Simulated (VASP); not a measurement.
# Si11N16 (a cell with a defect) in VASP: notebook, part 2 of 2

VASP 6.6.1. The steps go on from the part before.

### Step 4. Single point, PBE, collinear spin

Input file INCAR:

```
ALGO = Normal
EDIFF = 1E-6
ENCUT = 520
GGA = PE
GGA_COMPAT = F
ISIF = 2
ISMEAR = -1
ISPIN = 2
LASPH = T
LCHARG = F
LORBIT = 11
LREAL = F
LWAVE = F
MAGMOM = 0 0 0 0 0 0 0 0 0 0 0 0.01 0.01 0 0 0 0.35 0 0 0.01 0 0 0 0 0.35 0.01 0
NBANDS = 85
NELECT = 127.0
NELM = 200
NUPDOWN = 1.0
PREC = Accurate
SIGMA = 0.01
```

Input file KPOINTS:

```
k-points
0
Gamma
  1 1 1
```

Input file POSCAR:

```
Si11N16
1.0
    7.6633883300      0.0000000000      0.0000000000
   -3.8316941700      6.6366889800      0.0000000000
    0.0000000000      0.0000000000      5.8522780000
Si N
11 16
Direct
    0.2267663532      0.8239498528      0.3683593960
    0.4033352474      0.2188087578     -0.3747957466
    0.8238163984      0.5913208506      0.1252158254
    0.1784231152      0.4026267087      0.3791405968
    0.5911215284      0.7689187545      0.3746931926
    0.7774589176      0.1835786658      0.1252277717
    0.2267679041      0.8239369311      0.8820591200
    0.8181113243      0.5911383895      0.6252122109
    0.1784017614      0.4026130996      0.8713082907
    0.5911160185      0.7689141063      0.8757294948
    0.7680487844      0.1772399660      0.6252308890
    0.3316644368      0.6641916570      0.3773555216
    0.6997362732      0.3455235642      0.1251944515
    0.9615083120      0.6767928039      0.3813696575
    0.2796279495      0.9396841014      0.1252078484
    0.6720798478      0.7087902411      0.1252125378
    0.3257905817      0.3020229848      0.4055269255
    0.0456591559      0.3173198323      0.1252308476
    0.7092528793      0.0332098942      0.3764247869
    0.3316635615      0.6641792417      0.8730978543
    0.6618711904      0.3295005850      0.6251917236
    0.9615039878      0.6767790958      0.8690598679
    0.3051397131      0.9582998808      0.6252076887
    0.6689784843      0.7064733810      0.6252160409
    0.3257596352      0.3019929263      0.8448968007
    0.0247044266      0.3449779341      0.6252227432
    0.7092614293      0.0332079455      0.8740299094
```

Started as:

```
> cat potpaw_PBE.64/Si/POTCAR potpaw_PBE.64/N/POTCAR > POTCAR
> mpirun -np 1 vasp_gam > vasp.out
```

Run time: 2.2 min. Hardware: 1 thread of AMD EPYC 7R13, shared host; peak memory 0.48 GiB.

Results (log left out):

```
Free energy                                           : -191.0879 eV
Largest force                                         : 0.038 eV/Å
Net moment                                            : 1.00 μB per cell
Site moments                                          : Si +0.00, -0.01, -0.00 (each value once); N +0.01, +0.00, -0.00, +0.35 (each value once) μB
Valence electrons inside the program's atomic spheres : Si 1.71, 1.74, 1.68, 1.69, 1.66, 1.67 (each value once); N 3.98, 3.96, 3.97, 3.87, 4.00 (each value once)
```

Forces on the atoms (eV/Å):
```
Si  -0.003  0.001  0.009
Si  -0.002  0.000  0.001
Si  -0.005  0.031  0.000
Si  -0.011  0.006 -0.006
Si   0.004  0.000  0.010
Si   0.024 -0.030  0.000
Si  -0.005  0.002 -0.008
Si  -0.014  0.012  0.000
Si  -0.009  0.006  0.007
Si   0.006  0.001 -0.009
Si   0.003 -0.008 -0.001
N   -0.010 -0.001  0.004
N   -0.005  0.003  0.000
N    0.005 -0.002 -0.001
N    0.003 -0.002 -0.001
N    0.009  0.001  0.000
N    0.010 -0.011  0.013
N   -0.014  0.001  0.000
N    0.004  0.003 -0.001
N   -0.011 -0.001 -0.006
N   -0.010 -0.004  0.001
N    0.006 -0.001  0.000
N   -0.004  0.002  0.001
N    0.001  0.000  0.000
N    0.010 -0.011 -0.013
N    0.014  0.000  0.000
N    0.004  0.003  0.000
```

Caveat: the k points lie up to 1.07 Å⁻¹ apart, too coarse for converged energies, forces and pressures; the cell carries a net charge on a neutralising background, which shifts energy and pressure; the total moment is fixed, so each spin has its own Fermi level and the state may be an excited one.

### Step 5. Single point, PBE, collinear spin

Input file INCAR:

```
PREC = Accurate ; ENCUT = 520
EDIFF = 1E-6 ; ISMEAR = -1
SIGMA = 0.01 ; LREAL = F
LASPH = T ; NELM = 200
ALGO = Normal ; ISIF = 2
LWAVE = F ; LCHARG = F
ISPIN = 2 ; MAGMOM = 0 0 0 0 0 0 0 0 0 0 0 0.01 0.02 0 0 0.02 0.16 0 0 0.04 0.01 0 0 0.02 0.45 0 0
LORBIT = 11 ; NUPDOWN = 1.0
GGA = PE ; NELECT = 127.0
NBANDS = 85 ; GGA_COMPAT = F
```

Input file KPOINTS:

```
Automatic mesh
0
Gamma
  1 1 1
```

Input file POSCAR:

```
Si11N16
1.0
    7.6633883300      0.0000000000      0.0000000000
   -3.8316941700      6.6366889800      0.0000000000
    0.0000000000      0.0000000000      5.8522780000
Si N
11 16
Direct
    0.2257859953      0.8231139076      0.3824560282
    0.4023893866      0.2179832450      0.1256254402
    0.8171389555      0.5902363380      0.1255869936
    0.1775357366      0.4018056305      0.3717102981
    0.5901361894      0.7680043491      0.3760696262
    0.7671616025      0.1763588747      0.1255890441
    0.2257858363      0.8231047163      0.8687352173
    0.8228136526      0.5903666741      0.6255808422
    0.1775342211      0.4017791112      0.8794927377
    0.5901444644      0.7680148965      0.8751069242
    0.7765370651      0.1826680448      0.6255808422
    0.3307207136      0.6633865190      0.3734624363
    0.6609569218      0.3286036164      0.1255757160
    0.9605149592      0.6757676928      0.3694569875
    0.3040172907      0.9574946211      0.1256020305
    0.6680793294      0.7056453925      0.1255820383
    0.3251997283      0.3014890416      0.3453696150
    0.0238416169      0.3440307368      0.1256083528
    0.7083573566      0.0323278672      0.3743815656
    0.3307221594      0.6633740127      0.8777455548
    0.6987175306      0.3445629299      0.6255553820
    0.9605120732      0.6757538305      0.8817120444
    0.2786405787      0.9388609318      0.6255974169
    0.6712011202      0.7079771275      0.6255910946
    0.3251076836      0.3013704584      0.9058513625
    0.0447308847      0.3164083787      0.6256015179
    0.7083479318      0.0323293740      0.8767954974
```

Potentials or basis: VASP PAW PBE potentials, release 64 (Si, N).

Started as:

```
> cat potpaw_PBE.64/Si/POTCAR potpaw_PBE.64/N/POTCAR > POTCAR
> mpirun -np 1 vasp_gam > vasp.out
```

OUTCAR:

```text
PREC = Accurate
   ENCUT = 520
   EDIFF = 1E-6
   ISMEAR = -1
   LREAL = F
   LASPH = T
   NELM = 200
   ISIF = 2
   ISPIN = 2
   LORBIT = 11
   NUPDOWN = 1.0
   GGA = PE
   NELECT = 127.0

 ion  position               nearest neighbor table
   1  0.226  0.823  0.382-  23 1.62  15 1.75  14 1.77  12 1.77   7 2.85   7 3.01   2 3.03   5 3.03
                             8 3.04   4 3.06   3 3.11
   2  0.402  0.218  0.126-  17 1.67  25 1.67  13 1.72  15 1.75   6 2.97   1 3.03   7 3.03   3 3.03
                             9 3.07   4 3.07
   3  0.817  0.590  0.126-  14 1.72  22 1.72  13 1.75  16 1.76   8 2.93   8 2.93   6 3.00   2 3.03
                             5 3.07  10 3.07   7 3.11   1 3.11
   4  0.178  0.402  0.372-  17 1.66  26 1.73  12 1.74  18 1.77   9 2.88   9 2.97   5 3.00  11 3.05
                             1 3.06   2 3.07   6 3.08
   5  0.590  0.768  0.376-  12 1.73  24 1.74  16 1.74  19 1.76  10 2.92  10 2.93   4 3.00   1 3.03
                             3 3.07   6 3.09   8 3.10  11 3.12
   6  0.767  0.176  0.126-  13 1.72  18 1.73  27 1.74  19 1.74  11 2.93  11 2.93   2 2.97   3 3.00
                             9 3.08   4 3.08  10 3.09   5 3.09
[... 431 lines left out ...]
 -----------------------------------------------------------------------------
  energy-cutoff  :      520.00
  volume of cell :      297.64
      direct lattice vectors                 reciprocal lattice vectors
     7.663388330  0.000000000  0.000000000     0.130490582  0.075338772  0.000000000
    -3.831694170  6.636688980  0.000000000     0.000000000  0.150677545  0.000000000
     0.000000000  0.000000000  5.852278000     0.000000000  0.000000000  0.170873632

 POSITION                                       TOTAL-FORCE (eV/Angst)
 -----------------------------------------------------------------------------------
     -1.42363      5.46275      2.23824        -0.007486     -0.002700     -0.009324
      2.24842      1.44669      0.73519         0.007735      0.010416     -0.001202
      4.00045      3.91722      0.73497        -0.011025      0.007468     -0.000462
     -0.17907      2.66666      2.17535        -0.006620      0.001810      0.004093
      1.57968      5.09701      2.20086         0.013401      0.006371      0.000231
      5.20330      1.17044      0.73498         0.000540     -0.004504      0.000282
[... 19 lines left out ...]
     -0.86959      2.09990      3.66119        -0.010222      0.005226     -0.000411
      5.30447      0.21456      5.13125         0.002085      0.001369     -0.000018
 -----------------------------------------------------------------------------------
    total drift:                                0.000347      0.000119      0.000304

  FREE ENERGIE OF THE ION-ELECTRON SYSTEM (eV)
  ---------------------------------------------------
  free  energy   TOTEN  =      -191.0879095765 eV

  energy  without entropy=     -191.0879095765  energy(sigma->0) =     -191.08790958

 total charge

# of ion       s       p       d       tot
------------------------------------------
    1        0.673   1.033   0.000   1.705
    2        0.692   1.042   0.000   1.735
    3        0.684   0.992   0.000   1.676
    4        0.679   1.014   0.000   1.693
    5        0.674   0.986   0.000   1.660
    6        0.679   0.996   0.000   1.674
[... 19 lines left out ...]
   26        1.212   2.758   0.000   3.970
   27        1.205   2.751   0.000   3.956
--------------------------------------------------
tot         26.961  54.927   0.000  81.887

 magnetization (x)

# of ion       s       p       d       tot
------------------------------------------
    1        0.000  -0.000   0.000   0.000
    2       -0.004  -0.004   0.000  -0.008
    3       -0.000  -0.000   0.000  -0.000
    4       -0.000   0.000   0.000  -0.000
    5       -0.000  -0.000   0.000  -0.000
    6       -0.000  -0.000   0.000  -0.001
[... 19 lines left out ...]
   26       -0.001   0.001   0.000   0.001
   27        0.000   0.001   0.000   0.001
--------------------------------------------------
tot          0.018   0.700   0.000   0.719
```

stdout:

```text
POSCAR found type information on POSCAR SiN
 POSCAR found :  2 types and      27 ions
 scaLAPACK will be used
 -----------------------------------------------------------------------------
|                                                                             |
|                                                                             |
|     You have a (more or less) 'large supercell' and for larger cells it     |
|     might be more efficient to use real-space projection operators.         |
|     Therefore, try LREAL= Auto in the INCAR file.                           |
|     Mind: For very accurate calculation, you might also keep the            |
|     reciprocal projection scheme (i.e. LREAL=.FALSE.).                      |
|                                                                             |
 -----------------------------------------------------------------------------

 LDA part: xc-table for (Slater+PW92), standard interpolation
 POSCAR, INCAR and KPOINTS ok, starting setup
 FFT: planning ... GRIDC
 FFT: planning ... GRID_SOFT
 FFT: planning ... GRID
 WAVECAR not read
 entering main loop
 the old and the new charge density differ
 old charge density:   124.00000 new  127.00000
    0.425E+01
```

It took 2.2 min on 1 thread of AMD EPYC 7R13, shared host; peak memory 0.48 GiB.

Results:

```
Free energy                                           : -191.0879 eV
Largest force                                         : 0.030 eV/Å
Net moment                                            : 1.00 μB per cell
Site moments                                          : Si +0.00, -0.01, -0.00 (each value once); N +0.01, -0.00, +0.00, +0.35 (each value once) μB
Valence electrons inside the program's atomic spheres : Si 1.71, 1.74, 1.68, 1.69, 1.66, 1.67 (each value once); N 3.98, 4.00, 3.97, 3.87, 3.96 (each value once)
```

Forces on the atoms (eV/Å):
```
Si  -0.007 -0.003 -0.009
Si   0.008  0.010 -0.001
Si  -0.011  0.007  0.000
Si  -0.007  0.002  0.004
Si   0.013  0.006  0.000
Si   0.001 -0.005  0.000
Si  -0.008 -0.002  0.010
Si  -0.007  0.028  0.000
Si  -0.008  0.003 -0.003
Si   0.013  0.006  0.000
Si   0.016 -0.026  0.001
N   -0.013 -0.002 -0.005
N   -0.010 -0.008  0.000
N    0.008  0.006 -0.003
N   -0.001 -0.007  0.000
N    0.002 -0.003  0.001
N    0.002 -0.010 -0.014
N    0.013 -0.001 -0.001
N    0.002  0.000 -0.001
N   -0.013 -0.003  0.005
N   -0.001 -0.001  0.001
N    0.009  0.006  0.004
N    0.002 -0.003  0.000
N    0.004 -0.002  0.000
N    0.002 -0.008  0.013
N   -0.010  0.005  0.000
N    0.002  0.001  0.000
```

Caveat: the k points lie up to 1.07 Å⁻¹ apart, too coarse for converged energies, forces and pressures; the cell carries a net charge on a neutralising background, which shifts energy and pressure; the total moment is fixed, so each spin has its own Fermi level and the state may be an excited one.
